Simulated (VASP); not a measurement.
# Rb3Ba (I4/mmm) in VASP: a series of runs, part 2 of 2

VASP 6.6.1.

### Step 3. Single point, PBE

Contents of INCAR:

```
SYSTEM = Rb3Ba
PREC = Accurate
ENCUT = 500
EDIFF = 1E-6
ISMEAR = 0
SIGMA = 0.1
LREAL = .False.
LASPH = .True.
NELM = 120
ALGO = Normal
ISIF = 2
LWAVE = .False.
LCHARG = .False.
GGA = PE
NBANDS = 26
GGA_COMPAT = .False.
```

Contents of KPOINTS:

```
regular mesh
0
Gamma
  1 1 1
  0 0 0
```

Contents of POSCAR:

```
Rb3Ba
1.0
   -3.3714590000      3.3714590000      7.3713480000
    3.3714590000     -3.3714590000      7.3713480000
    3.3714590000      3.3714590000     -7.3713480000
Rb Ba
3 1
Direct
    0.7500000000      0.2500000000      0.5000000000
    0.2500000000      0.7500000000      0.5000000000
    0.5000000000      0.5000000000      0.0000000000
    0.0000000000      0.0000000000      0.0000000000
```

Potentials or basis: VASP PAW PBE potentials, release 64 (Rb_sv, Ba_sv).

Launch:

```console
cat potpaw_PBE.64/Rb_sv/POTCAR potpaw_PBE.64/Ba_sv/POTCAR > POTCAR
mpirun -np 1 vasp_gam > vasp.out
```

OUTCAR:

```text
SYSTEM = Rb3Ba
   PREC = Accurate
   ENCUT = 500
   EDIFF = 1E-6
   ISMEAR = 0
   LREAL = .False.
   LASPH = .True.
   NELM = 120
   ISIF = 2
   GGA = PE

 ion  position               nearest neighbor table
   1  0.750  0.250  0.500-   2 4.77   2 4.77   2 4.77   2 4.77   4 5.00   3 5.00   4 5.00   3 5.00
                             3 5.00   3 5.00   4 5.00   4 5.00
   2  0.250  0.750  0.500-   1 4.77   1 4.77   1 4.77   1 4.77   4 5.00   3 5.00   4 5.00   3 5.00
                             4 5.00   4 5.00   3 5.00   3 5.00
   3  0.500  0.500  0.000-   4 4.77   4 4.77   4 4.77   4 4.77   2 5.00   1 5.00   2 5.00   1 5.00
                             2 5.00   2 5.00   1 5.00   1 5.00
   4  0.000  0.000  0.000-   3 4.77   3 4.77   3 4.77   3 4.77   2 5.00   1 5.00   2 5.00   1 5.00
                             1 5.00   1 5.00   2 5.00   2 5.00

  LATTYP: Found a body centered tetragonal cell.
 ALAT       =     6.7429180000
 C/A-ratio  =     2.1863970465

  Lattice vectors:

 A1 = (  -3.3714590000,   3.3714590000,   7.3713480000)
 A2 = (   3.3714590000,  -3.3714590000,   7.3713480000)
 A3 = (   3.3714590000,   3.3714590000,  -7.3713480000)

Analysis of symmetry for initial positions (statically):
=====================================================================
 Subroutine PRICEL returns:
 Original cell was already a primitive cell.

 Routine SETGRP: Setting up the symmetry group for a
 body centered tetragonal supercell.

 Subroutine GETGRP returns: Found 16 space group operations
 (whereof 16 operations were pure point group operations)
 out of a pool of 16 trial point group operations.

The static configuration has the point symmetry D_4h.

Analysis of symmetry for dynamics (positions and initial velocities):
=====================================================================
 Subroutine PRICEL returns:
 Original cell was already a primitive cell.

 Routine SETGRP: Setting up the symmetry group for a
 body centered tetragonal supercell.

 Subroutine GETGRP returns: Found 16 space group operations
 (whereof 16 operations were pure point group operations)
 out of a pool of 16 trial point group operations.

The dynamic configuration has the point symmetry D_4h.

 Subroutine INISYM returns: Found 16 space group operations
 (whereof 16 operations are pure point group operations),
 and found     1 'primitive' translations

----------------------------------------------------------------------------------------

                                     Primitive cell

  volume of cell :     335.1527

  direct lattice vectors                    reciprocal lattice vectors
    -3.371459000  3.371459000  7.371348000     0.000000000  0.148303746  0.067830199
     3.371459000 -3.371459000  7.371348000     0.148303746  0.000000000  0.067830199
     3.371459000  3.371459000 -7.371348000     0.148303746  0.148303746  0.000000000

  length of vectors
     8.778965937  8.778965937  8.778965937     0.163079542  0.163079542  0.209733169

  position of ions in fractional coordinates (direct lattice)
     0.750000000  0.250000000  0.500000000
     0.250000000  0.750000000  0.500000000
     0.500000000  0.500000000  0.000000000
     0.000000000  0.000000000  0.000000000

  ion indices of the primitive-cell ions
   primitive index   ion index
                 1           1
                 2           2
                 3           3
                 4           4

----------------------------------------------------------------------------------------

 KPOINTS: regular mesh

Automatic generation of k-mesh.
 Grid dimensions read from file:
 generate k-points for:    1    1    1

 Generating k-lattice:

  Cartesian coordinates                     Fractional coordinates (reciprocal lattice)
     0.000000000  0.148303746  0.067830199     1.000000000  0.000000000  0.000000000
     0.148303746  0.000000000  0.067830199     0.000000000  1.000000000  0.000000000
     0.148303746  0.148303746  0.000000000     0.000000000  0.000000000  1.000000000

  Length of vectors
     0.163079542  0.163079542  0.209733169

  Shift w.r.t. Gamma in fractional coordinates (k-lattice)
     0.000000000  0.000000000  0.000000000

 Subroutine IBZKPT returns following result:
 ===========================================

 Found      1 irreducible k-points:

 Following reciprocal coordinates:
            Coordinates               Weight
  0.000000  0.000000  0.000000      1.000000
   k-points           NKPTS =      1   k-points in BZ     NKDIM =      1   number of bands    NBANDS=     26
   number of dos      NEDOS =    301   number of ions     NIONS =      4
   total plane-waves  NPLWV = 262144
   dimension x,y,z NGX =    64 NGY =   64 NGZ =   64
   dimension x,y,z NGXF=   128 NGYF=  128 NGZF=  128
   ions per type =               3   1
   NGX,Y,Z   is equivalent  to a cutoff of  12.12, 12.12, 12.12 a.u.
   NGXF,Y,Z  is equivalent  to a cutoff of  24.24, 24.24, 24.24 a.u.
 SYSTEM =  Rb3Ba
   PREC   = accura    normal or accurate (medium, high low for compatibility)
   ISTART =      0    job   : 0-new  1-cont  2-samecut
   ICHARG =      2    charge: 1-file 2-atom 10-const
   ISPIN  =      1    spin polarized calculation?
   LNONCOLLINEAR =      F non collinear calculations
   LSORBIT =      F    spin-orbit coupling
   LASPH  =      T    aspherical Exc in radial PAW
   ENCUT  =  500.0 eV  36.75 Ry    6.06 a.u.  16.01 16.01 16.01*2*pi/ulx,y,z
   NELM   =    120;   NELMIN=  2; NELMDL= -5     # of ELM steps
   EDIFF  = 0.1E-05   stopping-criterion for ELM
   LREAL  =      F    real-space projection
   EDIFFG = 0.1E-04   stopping-criterion for IOM
   NSW    =      0    number of steps for IOM
   IBRION =     -1    ionic relax: 0-MD 1-quasi-New 2-CG
   NFREE  =      0    steps in history (QN), initial steepest desc. (CG)
   ISIF   =      2    stress and relaxation
   ISYM   =      2    0-nonsym 1-usesym 2-fastsym
   POTIM  = 0.5000    time-step for ionic-motion
   TEBEG  =    0.0;   TEEND  =   0.0 temperature during run
   PSTRESS=    0.0 pullay stress
   NELECT =      37.0000    total number of electrons
   NUPDOWN=      -1.0000    fix difference up-down
   EMIN   =  10.00;   EMAX   =-10.00  energy-range for DOS
   EFERMI =   0.00;   METHOD = LEGACY
   ISMEAR =     0;   SIGMA  =   0.10  broadening in eV -4-tet -1-fermi 0-gaus
   EFERMI_NEDOS =   21; number of points for ismear=-14 and -15
   IALGO  =     38    algorithm
   IMIX   =      4    mixing-type and parameters
     AMIX     =   0.40;   BMIX     =  1.00
     AMIX_MAG =   1.60;   BMIX_MAG =  1.00
  volume/ion in A,a.u.               =      83.79       565.43
  Fermi-wavevector in a.u.,A,eV,Ry     =   0.785346  1.484089  8.391648  0.616769
  Thomas-Fermi vector in A             =   1.889664
   LORBIT       =      0    0 simple, 1 ext, 2 COOP (PROOUT), +10 PAW based schemes
   GGA     = PE    functional components
   LHFCALC =     F    Hartree Fock is set to
   AEXX    =    0.0000 exact exchange contribution
   IVDW    =     0    specifies the selected vdW correction
   LEPSILON=     F    determine dielectric tensor
   LRPA    =     F    only Hartree local field effects (RPA)
 non-spin polarized calculation
 Gauss-broadening in eV      SIGMA  =   0.10
  energy-cutoff  :      500.00
  volume of cell :      335.15
 maximum number of plane-waves:      4258
 NGX is ok and might be reduce to    64

 number of electron      36.9999999 magnetization

 Free energy of the ion-electron system (eV)
  ---------------------------------------------------
  ext. energy  EPLUGINS =         0.00000000
  ---------------------------------------------------
  free energy    TOTEN  =        -4.62984937 eV

  energy without entropy =       -4.57295702  energy(sigma->0) =       -4.60140320

 E-fermi :   1.0099     XC(G=0):  -5.8035

 val. band max:        0.4086593400   @ k =   0.0000   0.0000   0.0000
 cond. band min:       1.0100814351   @ k =   0.0000   0.0000   0.0000
 fundamental gap:      0.6014220951
 Fermi energy:         1.0099052492

 k-point     1 :       0.0000    0.0000    0.0000
  band No.  band energies     occupation
      1     -28.8942      2.00000
      2     -28.6743      2.00000
      3     -28.6686      2.00000
      4     -28.1872      2.00000
      5     -14.1867      2.00000
      6     -13.9948      2.00000
[... 18 lines left out ...]
     25       2.2003      0.00000
     26       2.2003      0.00000

------------------------ aborting loop because EDIFF is reached ----------------------------------------

  FORCE on cell =-STRESS in cart. coord.  units (eV):
  Direction    XX          YY          ZZ          XY          YZ          ZX
  --------------------------------------------------------------------------------------
  -------------------------------------------------------------------------------------
  Total       -4.5180488     -4.5180488      0.3554728      0.0000000     -0.0000000      0.0000000
  in kB      -21.5982633    -21.5982633      1.6993164      0.0000000     -0.0000000      0.0000000
  external PRESSURE =     -13.8324034 kB  Pullay stress =       0.0000000 kB

 VOLUME and BASIS-vectors are now :
 -----------------------------------------------------------------------------
  energy-cutoff  :      500.00
  volume of cell :      335.15
      direct lattice vectors                 reciprocal lattice vectors
    -3.371459000  3.371459000  7.371348000     0.000000000  0.148303746  0.067830199
     3.371459000 -3.371459000  7.371348000     0.148303746  0.000000000  0.067830199
     3.371459000  3.371459000 -7.371348000     0.148303746  0.148303746  0.000000000

 POSITION                                       TOTAL-FORCE (eV/Angst)
 -----------------------------------------------------------------------------------
     -0.00000      3.37146      3.68567         0.000000     -0.000000     -0.000000
      3.37146     -0.00000      3.68567        -0.000000      0.000000      0.000000
      0.00000      0.00000      7.37135         0.000000     -0.000000     -0.000000
      0.00000      0.00000      0.00000         0.000000     -0.000000     -0.000000
 -----------------------------------------------------------------------------------
    total drift:                               -0.000000     -0.000000     -0.000000

  FREE ENERGIE OF THE ION-ELECTRON SYSTEM (eV)
  ---------------------------------------------------
  free  energy   TOTEN  =        -4.6298493699 eV

  energy  without entropy=       -4.5729570217  energy(sigma->0) =       -4.60140320
```

stdout:

```text
POSCAR found type information on POSCAR RbBa
 POSCAR found :  2 types and       4 ions
 scaLAPACK will be used
 LDA part: xc-table for (Slater+PW92), standard interpolation
 POSCAR, INCAR and KPOINTS ok, starting setup
 FFT: planning ... GRIDC
 FFT: planning ... GRID_SOFT
 FFT: planning ... GRID
 WAVECAR not read
 entering main loop
```

Wall time 40 s (1 thread of Intel Xeon 8481C, shared host); peak memory 0.52 GiB.

Results:

```
Free energy            : -4.6298 eV
Pressure               : -1.4 GPa
Band gap on the k mesh : zero (an odd number of electrons rules out a gap without spin polarisation)
```

Stress tensor (GPa, compression positive):
```
-2.16  0.00  0.00
 0.00 -2.16  0.00
 0.00  0.00  0.17
```

Caveat: the k points lie up to 1.02 Å⁻¹ apart, too coarse for converged energies and pressures of a metal; spin-orbit coupling is left out, which moves the levels of the heavy elements.

### Step 4. Single point, PBE

Contents of INCAR:

```
SYSTEM = Rb3Ba
PREC = Accurate
ENCUT = 500
EDIFF = 1E-6
ISMEAR = 0
SIGMA = 0.1
LREAL = .FALSE.
LASPH = .TRUE.
NELM = 120
ALGO = Normal
ISIF = 2
LWAVE = .FALSE.
LCHARG = .TRUE.
GGA = PE
LELF = .TRUE.
LVHAR = .TRUE.
NBANDS = 26
GGA_COMPAT = .FALSE.
```

Contents of KPOINTS:

```
Automatic mesh
0
G
  2 2 3
  0 0 0
```

POSCAR is that of step 3.

Launch:

```console
cat potpaw_PBE.64/Rb_sv/POTCAR potpaw_PBE.64/Ba_sv/POTCAR > POTCAR
mpirun -np 1 vasp_std > vasp.out
```

It took 78 s on 1 thread of Intel Xeon 8481C, shared host; peak memory 0.56 GiB.

The run converged. Its results:

* Free energy: -4.1161 eV
* Pressure: -0.1 GPa
* Band gap on the k mesh: zero (an odd number of electrons rules out a gap without spin polarisation)

Levels at points of the mesh, in eV from the Fermi level:
```tsv
k point	band 14	band 15	band 16	band 17	band 18	band 19	band 20	band 21	band 22	band 23
(0.00, 0.00, 0.00)	-12.65	-12.65	-12.65	-2.21	-0.02	0.26	0.81	0.81	0.89	0.99
(0.50, 0.00, 0.00)	-12.66	-12.66	-12.65	-1.16	-0.85	0.09	0.40	0.62	0.87	0.96
(0.50, 0.50, 0.00)	-12.67	-12.66	-12.64	-0.52	-0.23	-0.22	-0.20	0.61	0.69	0.72
```

Caveat: the k points lie up to 0.44 Å⁻¹ apart, too coarse for converged energies and pressures of a metal; spin-orbit coupling is left out, which moves the levels of the heavy elements.

### Step 5. Single point, PBE

Contents of INCAR:

```
SYSTEM = Rb3Ba
PREC     = Accurate       ! precision mode
ENCUT    = 500            ! plane-wave cutoff, eV
EDIFF    = 1E-6           ! SCF threshold, eV
ISMEAR   = 0              ! smearing method
SIGMA    = 0.1            ! smearing width, eV
LREAL    = .FALSE.        ! projectors in reciprocal space
LASPH    = .TRUE.         ! aspherical terms in the spheres
NELM     = 120            ! most SCF steps
ALGO     = Normal         ! electronic algorithm
ISIF     = 2              ! what is computed and relaxed
LWAVE    = .FALSE.        ! write WAVECAR
LCHARG   = .TRUE.         ! write CHGCAR
GGA      = PE             ! functional
LELF     = .TRUE.         ! ELF
LVHAR    = .TRUE.       
ISYM     = 0            
NBANDS   = 26             ! bands
GGA_COMPAT= .FALSE.
```

Contents of KPOINTS:

```
regular mesh
0
G
  5 2 1
  0 0 0
```

POSCAR is that of step 4.

Launch:

```console
cat potpaw_PBE.64/Rb_sv/POTCAR potpaw_PBE.64/Ba_sv/POTCAR > POTCAR
mpirun -np 1 vasp_std > vasp.out
```

It took 51 s on 1 thread of Intel Xeon 8481C, shared host; peak memory 0.56 GiB.

Results (log left out):

* Free energy: -4.0691 eV
* Pressure: -0.1 GPa
* Largest force: 0.010 eV/Å
* Band gap on the k mesh: zero (an odd number of electrons rules out a gap without spin polarisation)

Forces on the atoms (eV/Å):
```
Rb   0.008  0.003  0.005
Rb  -0.008 -0.003 -0.005
Rb   0.000  0.000  0.000
Ba   0.000  0.000  0.000
```

Stress tensor (GPa, compression positive):
```
 0.22 -0.10  0.19
-0.10 -0.07  0.21
 0.19  0.21 -0.44
```

Levels at points of the mesh, in eV from the Fermi level:
| k point | band 15 | band 16 | band 17 | band 18 | band 19 | band 20 | band 21 | band 22 |
| --- | --- | --- | --- | --- | --- | --- | --- | --- |
| (0.00, 0.00, 0.00) | -12.67 | -12.66 | -2.26 | -0.06 | 0.23 | 0.77 | 0.80 | 0.84 |
| (0.00, 0.50, 0.00) | -12.68 | -12.66 | -1.21 | -0.89 | 0.04 | 0.36 | 0.60 | 0.82 |

Caveat: the k points lie up to 0.75 Å⁻¹ apart, too coarse for converged energies and pressures of a metal; spin-orbit coupling is left out, which moves the levels of the heavy elements.

### Step 6. Overview

```tsv
k mesh	smearing	gap on the mesh (eV)	pressure (GPa)
1 × 1 × 1	gaussian 0.04 eV	none	-1.4
1 × 1 × 1	gaussian 0.1 eV	none	-1.4
2 × 2 × 3	gaussian 0.1 eV	none	-0.1
5 × 2 × 1	gaussian 0.1 eV	none	-0.1
```

Alike in all rows: task single point; level PBE; potentials or basis VASP PAW PBE potentials, release 64 (Rb_sv, Ba_sv); no spin polarisation; cell as given; cutoff (eV) 500.

Caveats: all runs use coarse meshes; spin-orbit coupling is left out, which moves the levels of the heavy elements.

Total energies depend on the potentials used, so only differences within one code and one set of settings carry meaning.

The gap in the log of VASP goes by the Fermi energy; the results here count the filled bands.